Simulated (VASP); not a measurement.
# AlCo (R-3m) in VASP: single point with PBEsol

Aim: the single point of AlCo with PBEsol.

All numbers are computed with VASP 6.6.1; they aren't measurements. Logs are shortened: lines on timing, memory, paths and dates and some standing lists are left out, and cuts for length are marked.

### 1 The cell of the first run

It takes space group R-3m (No. 166, trigonal). The conventional cell has a = 5.024 Å, b = 5.024 Å, c = 3.076 Å, α = 90.00°, β = 90.00°, γ = 120.00°. Within 2.0 Å of Al (site symmetry -3m) lie 2 Co at 1.54 Å. Co (site symmetry -3m) has 2 Al at 1.54 Å within 2.0 Å.

### 2 Single point, PBEsol

INCAR reads:

```
SYSTEM = AlCo
PREC = Accurate
ENCUT = 690
EDIFF = 1E-6
ISMEAR = 0
SIGMA = 0.15
LREAL = .FALSE.
LASPH = .TRUE.
NELM = 120
ALGO = Normal
ISIF = 2
LWAVE = .FALSE.
LCHARG = .TRUE.
GGA = PS
LELF = .TRUE.
LVHAR = .TRUE.
NBANDS = 17
GGA_COMPAT = .FALSE.
```

KPOINTS reads:

```
Automatic mesh
0
G
  18 18 18
  0 0 0
```

POSCAR reads:

```
AlCo
1.0
    2.9601878770     -0.5920375754     -0.5920375754
   -0.5920375754      2.9601878770     -0.5920375754
   -0.5920375754     -0.5920375754      2.9601878770
Al Co
1 1
Direct
    0.0000000000      0.0000000000      0.0000000000
    0.5000000000      0.5000000000      0.5000000000
```

Potentials or basis: VASP PAW PBE potentials, release 64 (Al, Co_sv).

On the command line:

```console
> cat potpaw_PBE.64/Al/POTCAR potpaw_PBE.64/Co_sv/POTCAR > POTCAR
> mpirun -np 1 vasp_std > vasp.out
```

OUTCAR:

```text
SYSTEM = AlCo
   PREC = Accurate
   ENCUT = 690
   EDIFF = 1E-6
   ISMEAR = 0
   LREAL = .FALSE.
   LASPH = .TRUE.
   NELM = 120
   ISIF = 2
   GGA = PS

 ion  position               nearest neighbor table
   1  0.000  0.000  0.000-   2 1.54   2 1.54   2 2.95   2 2.95   2 2.95   2 2.95   2 2.95   2 2.95

   2  0.500  0.500  0.500-   1 1.54   1 1.54   1 2.95   1 2.95   1 2.95   1 2.95   1 2.95   1 2.95

  LATTYP: Found a body centered cubic cell.
 ALAT       =     3.5522254524

  Lattice vectors:

 A1 = (   2.9601878770,  -0.5920375754,  -0.5920375754)
 A2 = (  -0.5920375754,   2.9601878770,  -0.5920375754)
 A3 = (  -0.5920375754,  -0.5920375754,   2.9601878770)

Analysis of symmetry for initial positions (statically):
=====================================================================
 Subroutine PRICEL returns:
 Original cell was already a primitive cell.

 Routine SETGRP: Setting up the symmetry group for a
 body centered cubic supercell.

 Subroutine GETGRP returns: Found 12 space group operations
 (whereof 12 operations were pure point group operations)
 out of a pool of 48 trial point group operations.

The static configuration has the point symmetry D_3d.

Analysis of symmetry for dynamics (positions and initial velocities):
=====================================================================
 Subroutine PRICEL returns:
 Original cell was already a primitive cell.

 Routine SETGRP: Setting up the symmetry group for a
 body centered cubic supercell.

 Subroutine GETGRP returns: Found 12 space group operations
 (whereof 12 operations were pure point group operations)
 out of a pool of 48 trial point group operations.

The dynamic configuration has the point symmetry D_3d.

 Subroutine INISYM returns: Found 12 space group operations
 (whereof 12 operations are pure point group operations),
 and found     1 'primitive' translations

----------------------------------------------------------------------------------------

                                     Primitive cell

  volume of cell :      22.4115

  direct lattice vectors                    reciprocal lattice vectors
     2.960187877 -0.592037575 -0.592037575     0.375351551  0.093837888  0.093837888
    -0.592037575  2.960187877 -0.592037575     0.093837888  0.375351551  0.093837888
    -0.592037575 -0.592037575  2.960187877     0.093837888  0.093837888  0.375351551

  length of vectors
     3.076317482  3.076317482  3.076317482     0.398120441  0.398120441  0.398120441

  position of ions in fractional coordinates (direct lattice)
     0.000000000  0.000000000  0.000000000
     0.500000000  0.500000000  0.500000000

  ion indices of the primitive-cell ions
   primitive index   ion index
                 1           1
                 2           2

----------------------------------------------------------------------------------------

 KPOINTS: Automatic mesh

Automatic generation of k-mesh.
 Grid dimensions read from file:
 generate k-points for:   18   18   18

 Generating k-lattice:

  Cartesian coordinates                     Fractional coordinates (reciprocal lattice)
     0.020852864  0.005213216  0.005213216     0.055555556  0.000000000  0.000000000
     0.005213216  0.020852864  0.005213216     0.000000000  0.055555556  0.000000000
     0.005213216  0.005213216  0.020852864     0.000000000  0.000000000  0.055555556

  Length of vectors
     0.022117802  0.022117802  0.022117802

  Shift w.r.t. Gamma in fractional coordinates (k-lattice)
     0.000000000  0.000000000  0.000000000

 Subroutine IBZKPT returns following result:
 ===========================================

 Found    580 irreducible k-points:

 Following reciprocal coordinates:
            Coordinates               Weight
  0.000000  0.000000  0.000000      1.000000
  0.055556  0.000000  0.000000      6.000000
  0.055556  0.000000 -0.055556      6.000000
  0.111111  0.000000  0.000000      6.000000
  0.111111  0.000000 -0.111111      6.000000
  0.166667  0.000000  0.000000      6.000000
[... 16 lines left out ...]
  0.111111  0.055556  0.000000     12.000000
  0.166667  0.000000 -0.111111     12.000000
 [... further k-points ...]
   k-points           NKPTS =    580   k-points in BZ     NKDIM =    580   number of bands    NBANDS=     17
   number of dos      NEDOS =    301   number of ions     NIONS =      2
   total plane-waves  NPLWV =  21952
   dimension x,y,z NGX =    28 NGY =   28 NGZ =   28
   dimension x,y,z NGXF=    56 NGYF=   56 NGZF=   56
   ions per type =               1   1
   NGX,Y,Z   is equivalent  to a cutoff of  15.13, 15.13, 15.13 a.u.
   NGXF,Y,Z  is equivalent  to a cutoff of  30.26, 30.26, 30.26 a.u.
 SYSTEM =  AlCo
   PREC   = accura    normal or accurate (medium, high low for compatibility)
   ISTART =      0    job   : 0-new  1-cont  2-samecut
   ICHARG =      2    charge: 1-file 2-atom 10-const
   ISPIN  =      1    spin polarized calculation?
   LNONCOLLINEAR =      F non collinear calculations
   LSORBIT =      F    spin-orbit coupling
   LASPH  =      T    aspherical Exc in radial PAW
   ENCUT  =  690.0 eV  50.71 Ry    7.12 a.u.   6.59  6.59  6.59*2*pi/ulx,y,z
   NELM   =    120;   NELMIN=  2; NELMDL= -5     # of ELM steps
   EDIFF  = 0.1E-05   stopping-criterion for ELM
   LREAL  =      F    real-space projection
   EDIFFG = 0.1E-04   stopping-criterion for IOM
   NSW    =      0    number of steps for IOM
   IBRION =     -1    ionic relax: 0-MD 1-quasi-New 2-CG
   NFREE  =      0    steps in history (QN), initial steepest desc. (CG)
   ISIF   =      2    stress and relaxation
   ISYM   =      2    0-nonsym 1-usesym 2-fastsym
   POTIM  = 0.5000    time-step for ionic-motion
   TEBEG  =    0.0;   TEEND  =   0.0 temperature during run
   PSTRESS=    0.0 pullay stress
   NELECT =      20.0000    total number of electrons
   NUPDOWN=      -1.0000    fix difference up-down
   EMIN   =  10.00;   EMAX   =-10.00  energy-range for DOS
   EFERMI =   0.00;   METHOD = LEGACY
   ISMEAR =     0;   SIGMA  =   0.15  broadening in eV -4-tet -1-fermi 0-gaus
   EFERMI_NEDOS =   21; number of points for ismear=-14 and -15
   IALGO  =     38    algorithm
   IMIX   =      4    mixing-type and parameters
     AMIX     =   0.40;   BMIX     =  1.00
     AMIX_MAG =   1.60;   BMIX_MAG =  1.00
  volume/ion in A,a.u.               =      11.21        75.62
  Fermi-wavevector in a.u.,A,eV,Ry     =   1.576138  2.978469 33.799753  2.484212
  Thomas-Fermi vector in A             =   2.677017
   LORBIT       =      0    0 simple, 1 ext, 2 COOP (PROOUT), +10 PAW based schemes
   GGA     = PS    functional components
   LHFCALC =     F    Hartree Fock is set to
   AEXX    =    0.0000 exact exchange contribution
   IVDW    =     0    specifies the selected vdW correction
   LEPSILON=     F    determine dielectric tensor
   LRPA    =     F    only Hartree local field effects (RPA)
 non-spin polarized calculation
 Gauss-broadening in eV      SIGMA  =   0.15
  energy-cutoff  :      690.00
  volume of cell :       22.41
 maximum number of plane-waves:       947
   NGX = 13   NGY = 13   NGZ = 13

 number of electron      20.0000009 magnetization

 Free energy of the ion-electron system (eV)
  ---------------------------------------------------
  ext. energy  EPLUGINS =         0.00000000
  ---------------------------------------------------
  free energy    TOTEN  =         0.71361565 eV

  energy without entropy =        0.72449725  energy(sigma->0) =        0.71905645

 E-fermi :  11.4687     XC(G=0): -12.4220

 val. band max:       11.4637796777   @ k =  -0.3889  -0.2222  -0.2222
 cond. band min:      11.4742482673   @ k =  -0.3333  -0.1667  -0.2778
 fundamental gap:      0.0104685897
 Fermi energy:        11.4686752527

 k-point     1 :       0.0000    0.0000    0.0000
  band No.  band energies     occupation
      1     -83.0253      2.00000
      2     -47.5110      2.00000
      3     -46.1132      2.00000
      4     -46.1132      2.00000
      5       1.0270      2.00000
      6       7.7311      2.00000
[... 9 lines left out ...]
     16      25.2883      0.00000
     17      25.9358      0.00000

 k-point     2 :       0.0556    0.0000    0.0000
  band No.  band energies     occupation
      1     -83.0230      2.00000
      2     -47.5206      2.00000
      3     -46.1141      2.00000
      4     -46.1137      2.00000
      5       1.1039      2.00000
      6       7.7245      2.00000
[... 9 lines left out ...]
     16      25.1713      0.00000
     17      25.3243      0.00000

 k-point     3 :       0.0556    0.0000   -0.0556
  band No.  band energies     occupation
      1     -83.0252      2.00000
      2     -47.5112      2.00000
      3     -46.1141      2.00000
      4     -46.1135      2.00000
      5       1.1017      2.00000
      6       7.7184      2.00000
[... 9 lines left out ...]
     16      25.3625      0.00000
     17      25.7429      0.00000

 k-point     4 :       0.1111    0.0000    0.0000
  band No.  band energies     occupation
      1     -83.0164      2.00000
      2     -47.5478      2.00000
      3     -46.1165      2.00000
      4     -46.1147      2.00000
      5       1.3334      2.00000
      6       7.6547      2.00000
[... 9 lines left out ...]
     16      25.1233      0.00000
     17      25.1322      0.00000

 k-point     5 :       0.1111    0.0000   -0.1111
  band No.  band energies     occupation
      1     -83.0250      2.00000
      2     -47.5115      2.00000
      3     -46.1162      2.00000
      4     -46.1140      2.00000
      5       1.3244      2.00000
      6       7.6742      2.00000
[... 9 lines left out ...]
     16      24.5306      0.00000
     17      26.1369      0.00000

 k-point     6 :       0.1667    0.0000    0.0000
  band No.  band energies     occupation
      1     -83.0064      2.00000
      2     -47.5894      2.00000
      3     -46.1201      2.00000
      4     -46.1163      2.00000
      5       1.7112      2.00000
      6       7.5459      2.00000
[... 9 lines left out ...]
     16      25.0138      0.00000
     17      25.6999      0.00000

 k-point     7 :       0.1667    0.0000   -0.1667
  band No.  band energies     occupation
      1     -83.0247      2.00000
      2     -47.5118      2.00000
      3     -46.1195      2.00000
      4     -46.1148      2.00000
      5       1.6912      2.00000
      6       7.6040      2.00000
[... 9 lines left out ...]
     16      24.5970      0.00000
     17      27.2974      0.00000

 k-point     8 :       0.2222    0.0000    0.0000
  band No.  band energies     occupation
      1     -82.9940      2.00000
      2     -47.6404      2.00000
      3     -46.1246      2.00000
      4     -46.1183      2.00000
      5       2.2292      2.00000
      6       7.4108      2.00000
[... 9 lines left out ...]
     16      25.0720      0.00000
     17      26.3738      0.00000
[... 203 lines left out ...]
      1     -83.0232      2.00000
      2     -47.5137      2.00000
      3     -46.1385      2.00000
      4     -46.1194      2.00000
      5       5.6481      2.00000
      6       6.6012      2.00000
[... 9 lines left out ...]
     16      29.4630      0.00000
     17      29.7004      0.00000

 k-point    20 :       0.0556    0.0556    0.0000
  band No.  band energies     occupation
      1     -83.0165      2.00000
      2     -47.5477      2.00000
      3     -46.1153      2.00000
      4     -46.1150      2.00000
      5       1.2595      2.00000
      6       7.6866      2.00000
[... 9 lines left out ...]
     16      24.6146      0.00000
     17      26.1437      0.00000

 k-point    21 :       0.1111   -0.0000   -0.0556
  band No.  band energies     occupation
      1     -83.0229      2.00000
      2     -47.5207      2.00000
      3     -46.1157      2.00000
      4     -46.1139      2.00000
      5       1.2526      2.00000
      6       7.6832      2.00000
[... 9 lines left out ...]
     16      24.6984      0.00000
     17      25.9948      0.00000

 k-point    22 :       0.1111   -0.0556   -0.0556
  band No.  band energies     occupation
      1     -83.0251      2.00000
      2     -47.5113      2.00000
      3     -46.1155      2.00000
      4     -46.1138      2.00000
      5       1.2504      2.00000
      6       7.6937      2.00000
[... 9 lines left out ...]
     16      25.3821      0.00000
     17      25.4611      0.00000

 k-point    23 :       0.1111    0.0556    0.0000
  band No.  band energies     occupation
      1     -83.0065      2.00000
      2     -47.5892      2.00000
      3     -46.1181      2.00000
      4     -46.1167      2.00000
      5       1.5655      2.00000
      6       7.5976      2.00000
[... 9 lines left out ...]
     16      24.4932      0.00000
     17      25.9653      0.00000

 k-point    24 :       0.1667    0.0000   -0.1111
  band No.  band energies     occupation
      1     -83.0226      2.00000
      2     -47.5210      2.00000
      3     -46.1184      2.00000
      4     -46.1146      2.00000
      5       1.5474      2.00000
      6       7.6215      2.00000
[... 9 lines left out ...]
     16      25.1001      0.00000
     17      26.7727      0.00000

 [... further k-points ...]

------------------------ aborting loop because EDIFF is reached ----------------------------------------

  FORCE on cell =-STRESS in cart. coord.  units (eV):
  Direction    XX          YY          ZZ          XY          YZ          ZX
  --------------------------------------------------------------------------------------
  -------------------------------------------------------------------------------------
  Total       21.9974745     21.9974745     21.9974745     27.1912639     27.1912639     27.1912639
  in kB     1572.5766957   1572.5766957   1572.5766957   1943.8753300   1943.8753300   1943.8753300
  external PRESSURE =    1572.5766957 kB  Pullay stress =       0.0000000 kB

 VOLUME and BASIS-vectors are now :
 -----------------------------------------------------------------------------
  energy-cutoff  :      690.00
  volume of cell :       22.41
      direct lattice vectors                 reciprocal lattice vectors
     2.960187877 -0.592037575 -0.592037575     0.375351551  0.093837888  0.093837888
    -0.592037575  2.960187877 -0.592037575     0.093837888  0.375351551  0.093837888
    -0.592037575 -0.592037575  2.960187877     0.093837888  0.093837888  0.375351551

 POSITION                                       TOTAL-FORCE (eV/Angst)
 -----------------------------------------------------------------------------------
      0.00000      0.00000      0.00000        -0.000000     -0.000000     -0.000000
      0.88806      0.88806      0.88806         0.000000      0.000000      0.000000
 -----------------------------------------------------------------------------------
    total drift:                               -0.000000      0.000000      0.000000

  FREE ENERGIE OF THE ION-ELECTRON SYSTEM (eV)
  ---------------------------------------------------
  free  energy   TOTEN  =         0.7136156533 eV

  energy  without entropy=        0.7244972521  energy(sigma->0) =        0.71905645
```

Run time: 3.2 min. Hardware: 1 thread of Intel Xeon Platinum 8559C (Emerald Rapids), shared host; peak memory 0.42 GiB.

Results:

| Property | Result |
| --- | --- |
| Free energy | 0.7136 eV |
| Pressure | 157.3 GPa |
| Band gap on the k mesh | zero (bands 10 and 11 overlap by 1.45 eV) |

Levels at points of the mesh, in eV from the Fermi level:
```
           k point  band 7  band 8  band 9  band 10  band 11  band 12  band 13  band 14
(0.00, 0.00, 0.00)   -3.72   -3.72   -1.53    -1.53     9.33     9.33    10.83    12.39
(0.50, 0.00, 0.00)   -3.63   -2.59   -1.53    -1.49    -0.11     5.88     7.70     9.63
(0.50, 0.00, 0.50)   -3.82   -3.33   -3.12    -0.49     0.63     4.91     6.62     9.89
(0.50, 0.50, 0.50)   -2.73   -0.90   -0.90     1.28     1.28     1.74     3.92     5.25
```

Caveat: atoms lie so close that the PAW spheres overlap strongly, which falsifies energies and pressures; the cell stands under pressure; the PAW data sets were made with another functional, which shifts forces and pressure a little; the run has no spin polarisation.
